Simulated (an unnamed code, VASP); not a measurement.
## Two plane-wave programs on Be7S

INCAR

```
  PREC = Accurate
  ENCUT = 600
  EDIFF = 1E-7
  ISMEAR = 0
  SIGMA = 0.1
  LREAL = F
  LASPH = T
  NELM = 80
  ALGO = Normal
  ISIF = 3
  LWAVE = F
  LCHARG = F
  GGA = PE
  IBRION = 2
  NSW = 100
  EDIFFG = -0.01
```

The input KPOINTS:

```
Automatic mesh
0
Gamma
  10 10 6
```

Contents of POSCAR:

```
Be7S
1.0
    2.2157655791     -2.4594480578      0.0000000000
    2.2157655791      2.4594480578      0.0000000000
    0.0000000000      0.0000000000      6.9899814385
Be S
7 1
Direct
    0.7610649929      0.2389350071      0.5000000000
    0.2389350071      0.7610649929      0.5000000000
    0.7442330362      0.7442330362      0.2975985117
    0.7442330362      0.7442330362      0.7024014883
    0.2557669638      0.2557669638      0.7024014883
    0.2557669638      0.2557669638      0.2975985117
    0.5000000000      0.5000000000      0.0000000000
    0.0000000000      0.0000000000      0.0000000000
```

Input for the unnamed code:

```yaml
crystal:
  lattice:
    - [2.2157655791, -2.4594480578, 0.0]
    - [2.2157655791, 2.4594480578, 0.0]
    - [0.0, 0.0, 6.9899814385]
  atoms:
    - { symbol: Be, position: [0.7610649929, 0.2389350071, 0.5] }
    - { symbol: Be, position: [0.2389350071, 0.7610649929, 0.5] }
    - { symbol: Be, position: [0.7442330362, 0.7442330362, 0.2975985117] }
    - { symbol: Be, position: [0.7442330362, 0.7442330362, 0.7024014883] }
    - { symbol: Be, position: [0.2557669638, 0.2557669638, 0.7024014883] }
    - { symbol: Be, position: [0.2557669638, 0.2557669638, 0.2975985117] }
    - { symbol: Be, position: [0.5, 0.5, 0.0] }
    - { symbol: S, position: [0.0, 0.0, 0.0] }
basis:
  ecutwfc: 420
kpoints:
  mp_grid: { grid: [10, 10, 6] }
hamiltonian:
  xc: pbe
scf:
  occupations: { method: gaussian, width: 0.1 }
output:
  forces: true
  stress: true
  eigenvalues: true
relax:
  adjacent_minimum: "off"
  f_tol: 0.01
  max_steps: 80
  cell: { stress_tol: 0.05 }
```

Alike in both runs: task relaxation of cell and atoms; functional PBE; k mesh 10 × 10 × 6; occupations gaussian, width 0.1 eV; no spin polarisation.

```csv
,VASP,unnamed code
version,VASP 6.6.1,unnamed code
potentials or method,"VASP PAW PBE potentials, release 64 (Be, S)","scalar-relativistic, plane waves, PAW"
plane-wave cutoff (eV),600,420
valence electrons in the cell,20,20
```

```tsv
	VASP	unnamed code	unnamed code less VASP
gap on the k mesh at the Fermi level, each at its own relaxed structure (eV)	none	none	-
relaxed volume (Å³/atom)	9.58	9.58	-0.001
relaxed length of the cell vector where the two differ most in proportion (Å)	7.011	7.007	-0.0041
```

A gap of «none» marks a metal or a gap that the smearing closes.

Run times:

- unnamed code: 31 s of wall time on 1 thread of an AMD EPYC 7R43 (Zen 3), started by `dft run input.yaml --threads 1 --pin off --max-ram 2560MiB --backend cpu --events-out ev --progress --plain --runs-dir out`.

Each run was timed once on a host shared with other jobs, which can slow it. The unnamed code's time covers its whole relaxation, of 4 steps. The unnamed code was a development build. These times show the scale of the cost.
